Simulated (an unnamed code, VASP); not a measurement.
**One calculation of Si5F, two programs**

INCAR

```
SYSTEM = Si5F
ALGO     = Normal         ! electronic algorithm
EDIFF    = 1E-6           ! SCF threshold, eV
EDIFFG   = -0.04          ! ionic threshold
ENCUT    = 600            ! plane-wave cutoff, eV
GGA      = PE             ! functional
IBRION   = 2              ! ionic algorithm
ISIF     = 3              ! what is computed and relaxed
ISMEAR   = 0              ! smearing method
ISPIN    = 2              ! spin polarisation
LASPH    = .True.         ! aspherical terms in the spheres
LCHARG   = .False.        ! write CHGCAR
LORBIT   = 11             ! projections on sites
LREAL    = .False.        ! projectors in reciprocal space
LWAVE    = .False.        ! write WAVECAR
MAGMOM   = 0 0 0 0 0 1    ! initial moments
NELM     = 150            ! most SCF steps
NSW      = 90             ! ionic steps
PREC     = Accurate       ! precision mode
SIGMA    = 0.1            ! smearing width, eV
```

File KPOINTS:

```
k-points
0
Gamma
  6 6 2
  0 0 0
```

The input POSCAR:

```
Si5F
1.0
    2.8730201800      0.0000000000      0.0000000000
   -1.4365100900      2.4881084700      0.0000000000
    0.0000000000      0.0000000000     14.7469713100
Si F
5 1
Direct
    0.6666666700      0.3333333300      0.8184250000
    0.3333333300      0.6666666700      0.6598208500
    0.6666666700      0.3333333300      0.5000000000
    0.3333333300      0.6666666700      0.3401791500
    0.6666666700      0.3333333300      0.1815750000
    0.3333333300      0.6666666700      0.0000000000
```

Input for the unnamed code:

```yaml
crystal:
  lattice:
    - [2.87302018, 0.0, 0.0]
    - [-1.43651009, 2.48810847, 0.0]
    - [0.0, 0.0, 14.74697131]
  atoms:
    - { symbol: Si, position: [0.66666667, 0.33333333, 0.818425] }
    - { symbol: Si, position: [0.33333333, 0.66666667, 0.65982085] }
    - { symbol: Si, position: [0.66666667, 0.33333333, 0.5] }
    - { symbol: Si, position: [0.33333333, 0.66666667, 0.34017915] }
    - { symbol: Si, position: [0.66666667, 0.33333333, 0.181575] }
    - { symbol: F, position: [0.33333333, 0.66666667, 0.0], spin: 1.0 }
basis:
  ecutwfc: 420
kpoints:
  mp_grid: { grid: [6, 6, 2] }
hamiltonian:
  xc: pbe
scf:
  occupations: { method: gaussian, width: 0.1 }
  lower_state_search: "off"
output:
  forces: true
  stress: true
  eigenvalues: true
  populations: true
magnetization:
  spin_polarized: true
relax:
  adjacent_minimum: "off"
  f_tol: 0.04
  max_steps: 70
  cell: { stress_tol: 0.4 }
```

Change from the starting cell: species swapped into the CeMg5 type (P-6m2, No. 187).

Alike in both runs: task relaxation of cell and atoms; functional PBE; k mesh 6 × 6 × 2; occupations gaussian, width 0.1 eV; collinear spin.

|  | VASP | unnamed code |
| --- | --- | --- |
| version | VASP 6.6.1 | unnamed code |
| potentials or method | VASP PAW PBE potentials, release 64 (Si, F), cutoff 600 eV | scalar-relativistic, plane waves, PAW |
| valence electrons in the cell | 27 | 27 |

The unnamed code gave:

* gap on the k mesh at the Fermi level, each at its own relaxed structure (eV): none
* net moment per atom (μB): 0.00
* relaxed volume (Å³/atom): 14.18
* relaxed cell length with the largest relative difference (Å): 2.881

Which values does VASP return?

gap on the k mesh at the Fermi level, each at its own relaxed structure (eV): none; net moment per atom (μB): 0.00; relaxed volume (Å³/atom): 14.17; relaxed cell length with the largest relative difference (Å): 2.879.

A gap of «none» marks a metal or a gap that the smearing closes. The unnamed code's warnings: seeded moment not kept.

The k mesh is coarse, so the values compare programs but aren't converged. Noted on VASP's run: the volume moved by over 15 %.

Time and hardware:

- unnamed code: 60 s of wall time on 1 thread of an Intel Xeon Platinum 8488C (Sapphire Rapids), started by `dft run input.yaml --threads 1 --pin off --max-ram 2560MiB --backend cpu --events-out ev --progress --plain --runs-dir out`.

Each time is that of a single run on a shared host, so it is rough. The unnamed code's time covers its whole relaxation, of 9 steps. The unnamed code was a development build.
